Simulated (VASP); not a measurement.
**LaAl3: single point with PBE**

The system is LaAl3.

```
CELL_PARAMETERS angstrom
0.00000 3.50789 3.50789
3.50789 0.00000 3.50789
3.50789 3.50789 0.00000
ATOMIC_POSITIONS crystal
La 0.00000 0.00000 0.00000
Al 0.75000 0.75000 0.75000
Al 0.50000 0.50000 0.50000
Al 0.25000 0.25000 0.25000
```

* Program: VASP 6.6.1
* Task: single point
* Functional: PBE
* Potentials or basis: VASP PAW PBE potentials, release 64 (La, Al)
* Cutoff: 400 eV
* k mesh: 12 × 12 × 12
* Occupations: gaussian, width 0.1 eV
* Spin: no spin polarisation
* Dipole correction: no
* k mesh for the DOS: 18 × 18 × 18
* Occupations for the DOS: tetrahedron
* Further INCAR settings: ALGO = Normal; EDIFF = 1e-06

| Quantity | Value |
| --- | --- |
| Valence electrons inside the program's atomic spheres | La 8.75; Al 0.80, 0.72 (each value once) |

Levels at points of the mesh, in eV from the Fermi level:
```csv
k point,band 7,band 8,band 9,band 10,band 11,band 12,band 13,band 14
"(0.00, 0.00, 0.00)",-2.53,-2.53,-1.83,-0.32,-0.32,-0.32,0.16,0.16
"(0.50, 0.00, 0.00)",-2.81,-2.81,-2.01,0.25,0.28,0.28,0.89,0.89
"(0.50, 0.50, 0.00)",-4.99,-2.17,-2.17,-0.01,0.98,0.98,1.77,1.97
```

Wall time 2.1 min on 1 thread of Intel(R) Xeon(R) Processor (Emerald Rapids) (shared host), peak memory 0.33 GiB.

Caveat: spin-orbit coupling is left out, which moves the levels of the heavy elements.
